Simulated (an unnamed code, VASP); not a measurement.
# NbAs: VASP beside the unnamed code

```xyz
4
Lattice="-1.7364 1.7364 5.8791 1.7364 -1.7364 5.8791 1.7364 1.7364 -5.8791" Properties=species:S:1:pos:R:3 pbc="T T T"
Nb    0.0000    0.0000   -0.0126
Nb    0.0000    1.7364    2.9270
As    0.0000    0.0000    4.9040
As    1.7364    0.0000    1.9644
```

Alike in both runs: functional PBE; k mesh 9 × 9 × 9; occupations fermi-dirac, width 0.1 eV; no spin polarisation.

The unnamed code relaxed the structure, and its values are those at the end. VASP's run is a single point on that final structure, the one shown.

|  | VASP | unnamed code |
| --- | --- | --- |
| version | VASP 6.6.1 | unnamed code |
| potentials or method | VASP PAW PBE potentials, release 64 (Nb_sv, As) | PAW plane waves |
| plane-wave cutoff (eV) | 520 | 420 |
| valence electrons in the cell | 36 | 56 |

|  | VASP | unnamed code | unnamed code less VASP |
| --- | --- | --- | --- |
| gap on the k mesh at the Fermi level (eV) | none | none | - |
| pressure (GPa) | 0.0 | 0.0 | -0.04 |

A gap of «none» marks a metal or a gap that the smearing closes. VASP's potentials hold 36 valence electrons a cell and the unnamed code's 56, so a difference there can come from the potentials and not from the codes.

Time and hardware:

- unnamed code: 37 s of wall time on 2 threads of an Intel Xeon Platinum 8488C (Sapphire Rapids), started by `dft run input.yaml --threads 2 --pin off --max-ram 5632MiB --backend cpu --events-out ev --progress --plain --runs-dir out`.

Each time is that of a single run on a shared host, so it is rough. The unnamed code's time covers its whole relaxation, of 5 steps. The unnamed code was a development build.
